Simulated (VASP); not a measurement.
# Si (a cell with a defect) in VASP: notebook, part 2 of 2

VASP 6.6.1.

## Step 5: Single point, PBE

Input file INCAR:

```
SYSTEM = Si
ALGO = Normal
EDIFF = 1E-6
ENCUT = 400
GGA = PE
GGA_COMPAT = .FALSE.
ISIF = 2
ISMEAR = 0
LASPH = .TRUE.
LCHARG = .FALSE.
LREAL = .FALSE.
LWAVE = .FALSE.
NBANDS = 48
NELM = 120
PREC = Accurate
SIGMA = 0.02
```

Input file KPOINTS:

```
k-points
0
G
  2 2 2
  0 0 0
```

Input file POSCAR:

```
Si
1.0
    0.0000000000      5.4300000000      5.4300000000
    5.4300000000      0.0000000000      5.4300000000
    5.4300000000      5.4300000000      0.0000000000
Si
17
Direct
    0.0178391344      0.0184965930     -0.0342698895
    0.1310515654      0.1316123389      0.1137165746
   -0.0261016575     -0.0256023941      0.4807922652
    0.1007675875      0.1012362799      0.6081314917
    0.0027360958      0.5029077348      0.0076486188
    0.1314956722      0.6247155617      0.1295179558
    0.0193811234      0.4591989871      0.5228695212
    0.1326124309      0.6070695212      0.6362975138
    0.5023533149      0.0032483425      0.0076347145
    0.6241363720      0.1320520258      0.1294903315
    0.4587313076      0.0198550645      0.5228151013
    0.6065682320      0.1330837017      0.6362800184
    0.5066406998      0.5072000000      0.0121440147
    0.6313010129      0.6318096685      0.1350625230
    0.5037190608      0.5041822284      0.5064034070
    0.6243856354      0.6248200737      0.6372802947
    0.8373091160      0.8378065378      0.3444789134
```

Potentials or basis: VASP PAW PBE potentials, release 64 (Si).

Run with:

```console
$ cat potpaw_PBE.64/Si/POTCAR > POTCAR
$ mpirun -np 1 vasp_std > vasp.out
```

OUTCAR:

```text
SYSTEM = Si
   EDIFF = 1E-6
   ENCUT = 400
   GGA = PE
   ISIF = 2
   ISMEAR = 0
   LASPH = .TRUE.
   LREAL = .FALSE.
   NELM = 120
   PREC = Accurate

 ion  position               nearest neighbor table
   1  0.018  0.018  0.966-   4 2.29   2 2.35  10 2.48   6 2.48  17 2.48
   2  0.131  0.132  0.114-   5 2.33   9 2.33   3 2.35   1 2.35
   3  0.974  0.974  0.481-   2 2.35  12 2.35   8 2.35   4 2.39  17 2.57
   4  0.101  0.101  0.608-   1 2.29  11 2.29   7 2.29   3 2.39
   5  0.003  0.503  0.008-  14 2.33   2 2.33   8 2.33   6 2.34
   6  0.131  0.625  0.130-   5 2.34  13 2.35  17 2.40   7 2.48   1 2.48
   7  0.019  0.459  0.523-   4 2.29   8 2.35   6 2.48  17 2.48  16 2.49
   8  0.133  0.607  0.636-  15 2.33   5 2.33   3 2.35   7 2.35
   9  0.502  0.003  0.008-  14 2.33   2 2.33  12 2.33  10 2.34
  10  0.624  0.132  0.129-   9 2.34  13 2.35  17 2.41  11 2.48   1 2.48
  11  0.459  0.020  0.523-   4 2.29  12 2.35  10 2.48  17 2.48  16 2.49
  12  0.607  0.133  0.636-  15 2.33   9 2.33   3 2.35  11 2.35
  13  0.507  0.507  0.012-  14 2.33  16 2.35   6 2.35  10 2.35
  14  0.631  0.632  0.135-  15 2.33   5 2.33   9 2.33  13 2.33
  15  0.504  0.504  0.506-  14 2.33  12 2.33   8 2.33  16 2.33
  16  0.624  0.625  0.637-  15 2.33  13 2.35  17 2.39   7 2.49  11 2.49
  17  0.837  0.838  0.344-  16 2.39   6 2.40  10 2.41  11 2.48   7 2.48   1 2.48   3 2.57

  LATTYP: Found a face centered cubic cell.
 ALAT       =    10.8600000000

  Lattice vectors:

 A1 = (   0.0000000000,   5.4300000000,   5.4300000000)
 A2 = (   5.4300000000,   0.0000000000,   5.4300000000)
 A3 = (   5.4300000000,   5.4300000000,   0.0000000000)

Analysis of symmetry for initial positions (statically):
=====================================================================
 Subroutine PRICEL returns:
 Original cell was already a primitive cell.

 Routine SETGRP: Setting up the symmetry group for a
 face centered cubic supercell.

 Subroutine GETGRP returns: Found  1 space group operations
 (whereof  1 operations were pure point group operations)
 out of a pool of 48 trial point group operations.

The static configuration has the point symmetry C_1 .

Analysis of symmetry for dynamics (positions and initial velocities):
=====================================================================
 Subroutine PRICEL returns:
 Original cell was already a primitive cell.

 Routine SETGRP: Setting up the symmetry group for a
 face centered cubic supercell.

 Subroutine GETGRP returns: Found  1 space group operations
 (whereof  1 operations were pure point group operations)
 out of a pool of 48 trial point group operations.

The dynamic configuration has the point symmetry C_1 .

 Subroutine INISYM returns: Found  1 space group operations
 (whereof  1 operations are pure point group operations),
 and found     1 'primitive' translations

----------------------------------------------------------------------------------------

                                     Primitive cell

  volume of cell :     320.2060

  direct lattice vectors                    reciprocal lattice vectors
     0.000000000  5.430000000  5.430000000    -0.092081031  0.092081031  0.092081031
     5.430000000  0.000000000  5.430000000     0.092081031 -0.092081031  0.092081031
     5.430000000  5.430000000  0.000000000     0.092081031  0.092081031 -0.092081031

  length of vectors
     7.679179644  7.679179644  7.679179644     0.159489025  0.159489025  0.159489025

[... 75 lines left out ...]
   k-points           NKPTS =      8   k-points in BZ     NKDIM =      8   number of bands    NBANDS=     48
   number of dos      NEDOS =    301   number of ions     NIONS =     17
   total plane-waves  NPLWV = 125000
   dimension x,y,z NGX =    50 NGY =   50 NGZ =   50
   dimension x,y,z NGXF=   100 NGYF=  100 NGZF=  100
   ions per type =              17
   NGX,Y,Z   is equivalent  to a cutoff of  10.82, 10.82, 10.82 a.u.
   NGXF,Y,Z  is equivalent  to a cutoff of  21.65, 21.65, 21.65 a.u.
 SYSTEM =  Si
   PREC   = accura    normal or accurate (medium, high low for compatibility)
   ISTART =      0    job   : 0-new  1-cont  2-samecut
   ICHARG =      2    charge: 1-file 2-atom 10-const
   ISPIN  =      1    spin polarized calculation?
   LNONCOLLINEAR =      F non collinear calculations
   LSORBIT =      F    spin-orbit coupling
   LASPH  =      T    aspherical Exc in radial PAW
   ENCUT  =  400.0 eV  29.40 Ry    5.42 a.u.  12.52 12.52 12.52*2*pi/ulx,y,z
   NELM   =    120;   NELMIN=  2; NELMDL= -5     # of ELM steps
   EDIFF  = 0.1E-05   stopping-criterion for ELM
   LREAL  =      F    real-space projection
   EDIFFG = 0.1E-04   stopping-criterion for IOM
   NSW    =      0    number of steps for IOM
   IBRION =     -1    ionic relax: 0-MD 1-quasi-New 2-CG
   NFREE  =      0    steps in history (QN), initial steepest desc. (CG)
   ISIF   =      2    stress and relaxation
   ISYM   =      2    0-nonsym 1-usesym 2-fastsym
   POTIM  = 0.5000    time-step for ionic-motion
   TEBEG  =    0.0;   TEEND  =   0.0 temperature during run
   PSTRESS=    0.0 pullay stress
   NELECT =      68.0000    total number of electrons
   NUPDOWN=      -1.0000    fix difference up-down
   EMIN   =  10.00;   EMAX   =-10.00  energy-range for DOS
   EFERMI =   0.00;   METHOD = LEGACY
   ISMEAR =     0;   SIGMA  =   0.02  broadening in eV -4-tet -1-fermi 0-gaus
   EFERMI_NEDOS =   21; number of points for ismear=-14 and -15
   IALGO  =     38    algorithm
   IMIX   =      4    mixing-type and parameters
     AMIX     =   0.40;   BMIX     =  1.00
     AMIX_MAG =   1.60;   BMIX_MAG =  1.00
  volume/ion in A,a.u.               =      18.84       127.11
  Fermi-wavevector in a.u.,A,eV,Ry     =   0.976715  1.845724 12.979587  0.953973
  Thomas-Fermi vector in A             =   2.107356
   LORBIT       =      0    0 simple, 1 ext, 2 COOP (PROOUT), +10 PAW based schemes
   GGA     = PE    functional components
   LHFCALC =     F    Hartree Fock is set to
   AEXX    =    0.0000 exact exchange contribution
   IVDW    =     0    specifies the selected vdW correction
   LEPSILON=     F    determine dielectric tensor
   LRPA    =     F    only Hartree local field effects (RPA)
 non-spin polarized calculation
 Gauss-broadening in eV      SIGMA  =   0.02
  energy-cutoff  :      400.00
  volume of cell :      320.21
 maximum number of plane-waves:      5817
   NGX = 25   NGY = 25   NGZ = 25

 number of electron      67.9999999 magnetization

 Free energy of the ion-electron system (eV)
  ---------------------------------------------------
  ext. energy  EPLUGINS =         0.00000000
  ---------------------------------------------------
  free energy    TOTEN  =       -87.69908041 eV

  energy without entropy =      -87.69530482  energy(sigma->0) =      -87.69719261

 E-fermi :   6.8132     XC(G=0):  -9.6956

 val. band max:        6.7332316194   @ k =   0.0000   0.0000   0.0000
 cond. band min:       6.8172173260   @ k =   0.5000   0.0000   0.5000
 fundamental gap:      0.0839857067
 Fermi energy:         6.8131601975

 k-point     1 :       0.0000    0.0000    0.0000
  band No.  band energies     occupation
      1      -6.2334      2.00000
      2      -3.8659      2.00000
      3      -3.5829      2.00000
      4      -3.5817      2.00000
      5      -3.4136      2.00000
      6      -2.7643      2.00000
[... 381 lines left out ...]
     45      10.2977      0.00000
     46      10.3890      0.00000
 [bands above 46 left out]

------------------------ aborting loop because EDIFF is reached ----------------------------------------

  FORCE on cell =-STRESS in cart. coord.  units (eV):
  Direction    XX          YY          ZZ          XY          YZ          ZX
  --------------------------------------------------------------------------------------
  -------------------------------------------------------------------------------------
  Total        8.5631188      8.5471758      8.9290563     -0.7856017     -0.9545832     -0.9638740
  in kB       42.8462747     42.7665023     44.6772733     -3.9308231     -4.7763359     -4.8228233
  external PRESSURE =      43.4300168 kB  Pullay stress =       0.0000000 kB

 VOLUME and BASIS-vectors are now :
 -----------------------------------------------------------------------------
  energy-cutoff  :      400.00
  volume of cell :      320.21
      direct lattice vectors                 reciprocal lattice vectors
     0.000000000  5.430000000  5.430000000    -0.092081031  0.092081031  0.092081031
     5.430000000  0.000000000  5.430000000     0.092081031 -0.092081031  0.092081031
     5.430000000  5.430000000  0.000000000     0.092081031  0.092081031 -0.092081031

 POSITION                                       TOTAL-FORCE (eV/Angst)
 -----------------------------------------------------------------------------------
      5.34435      5.34078      0.19730        -0.001246      0.000354     -0.014934
      1.33214      1.32909      1.42627        -0.006868     -0.006786     -0.008095
      7.90168      7.89897     10.57925         0.015016      0.015125      0.021591
      3.85187      3.84932      1.09688         0.009775      0.009216      0.016035
      2.77232      0.05639      2.74565        -0.002197      0.002904      0.006509
      4.09549      1.41730      4.10623        -0.004806      0.002602      0.006661
[... 9 lines left out ...]
      6.85321      6.85085      6.78319         0.001354      0.000238     -0.007980
      6.41981      6.41711      9.09588        -0.031546     -0.031512     -0.015848
 -----------------------------------------------------------------------------------
    total drift:                                0.000145      0.000164     -0.000097

  FREE ENERGIE OF THE ION-ELECTRON SYSTEM (eV)
  ---------------------------------------------------
  free  energy   TOTEN  =       -87.6990804074 eV

  energy  without entropy=      -87.6953048180  energy(sigma->0) =      -87.69719261
```

Wall time 2.5 min (1 thread of Intel Xeon 8481C, shared host); peak memory 0.34 GiB.

Results:

```yaml
Free_energy: -87.6991 eV
Pressure: 4.3 GPa
Largest_force: 0.047 eV/Å
Band_gap_on_the_k_mesh: zero (bands 34 and 35 overlap by 0.11 eV)
```

Forces on the atoms (eV/Å):
```
Si  -0.001  0.000 -0.015
Si  -0.007 -0.007 -0.008
Si   0.015  0.015  0.022
Si   0.010  0.009  0.016
Si  -0.002  0.003  0.007
Si  -0.005  0.003  0.007
Si   0.012 -0.021 -0.005
Si   0.002 -0.018 -0.007
Si   0.003 -0.002  0.007
Si   0.003 -0.004  0.006
Si  -0.020  0.013 -0.006
Si  -0.017  0.002 -0.006
Si   0.013  0.013  0.014
Si   0.019  0.019  0.012
Si   0.005  0.005 -0.018
Si   0.001  0.000 -0.008
Si  -0.032 -0.032 -0.016
```

Levels at points of the mesh, in eV from the Fermi level:
```tsv
k point	band 30	band 31	band 32	band 33	band 34	band 35	band 36	band 37	band 38	band 39
(0.00, 0.00, 0.00)	-1.49	-1.15	-0.75	-0.73	-0.52	-0.10	-0.08	0.23	0.23	0.74
(0.50, 0.00, 0.00)	-1.48	-1.41	-1.39	-0.91	-0.18	0.16	0.68	0.89	1.01	1.30
(0.00, 0.50, 0.00)	-1.48	-1.41	-1.39	-0.91	-0.18	0.16	0.68	0.89	1.01	1.30
(0.00, 0.00, 0.50)	-1.48	-1.40	-1.39	-0.90	-0.20	0.16	0.69	0.89	1.02	1.29
(0.50, 0.50, 0.50)	-1.40	-1.38	-1.34	-1.34	-0.31	0.34	0.36	1.15	1.15	1.19
(0.50, 0.50, 0.00)	-1.99	-1.92	-1.75	-0.84	0.01	0.35	1.25	1.41	1.53	1.89
(0.00, 0.50, 0.50)	-1.99	-1.92	-1.74	-0.83	0.00	0.35	1.25	1.42	1.53	1.89
(0.50, 0.00, 0.50)	-1.99	-1.92	-1.74	-0.83	0.00	0.35	1.25	1.42	1.53	1.88
```

Caveat: the k points lie up to 0.50 Å⁻¹ apart.

## Step 6: Summary

| cell | gap on the mesh (eV) | pressure (GPa) | largest force (eV/Å) |
| --- | --- | --- | --- |
| as given, atomic positions A | none | 5.2 | 0.17 |
| as given, atomic positions B | 0.05 | 4.6 | 0.03 |
| as given, atomic positions C | none | 5.1 | 0.34 |
| as given, atomic positions D | none | 4.3 | 0.05 |

Alike in all rows: task single point; level PBE; potentials or basis VASP PAW PBE potentials, release 64 (Si); no spin polarisation; k mesh 2 × 2 × 2; cutoff (eV) 400; smearing gaussian 0.02 eV.

Caveats: all runs use coarse meshes.

Total energies depend on the potentials used, so only differences within one code and one set of settings carry meaning.

The gap in the log of VASP goes by the Fermi energy; the results here count the filled bands.